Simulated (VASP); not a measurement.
TlBr, 2 atoms in the cell. The typed cell holds 2 atoms: a = 3.970 Å, b = 3.970 Å, c = 3.970 Å, α = 90.00°, β = 90.00°, γ = 90.00°.  This cell differs from its parent crystal: one atom moved.

```yaml
Program: VASP 6.6.1
Task: single point
Functional: PBE
Potentials_or_basis: VASP PAW PBE potentials, release 64 (Tl_d, Br)
Cutoff: 500 eV
k_mesh: 8 × 8 × 8
Occupations: gaussian, width 0.02 eV
Spin: no spin polarisation
Dipole_correction: no
Further_INCAR_settings: ALGO = Normal; EDIFF = 1e-06; NBANDS = 17
```

Potentials or basis: VASP PAW PBE potentials, release 64 (Tl_d, Br).

Launch:

```sh
$ cat potpaw_PBE.64/Tl_d/POTCAR potpaw_PBE.64/Br/POTCAR > POTCAR
$ mpirun -np 1 vasp_std > vasp.out
```

Hardware: 1 thread of Intel Xeon 8259CL, on a shared host.

Question: Estimate the wall time of this run.

Answer: Wall time 5 min on 1 thread of Intel Xeon 8259CL, on a shared host, peak memory 0.38 GiB. Counts: scf iterations 12, k points 260.
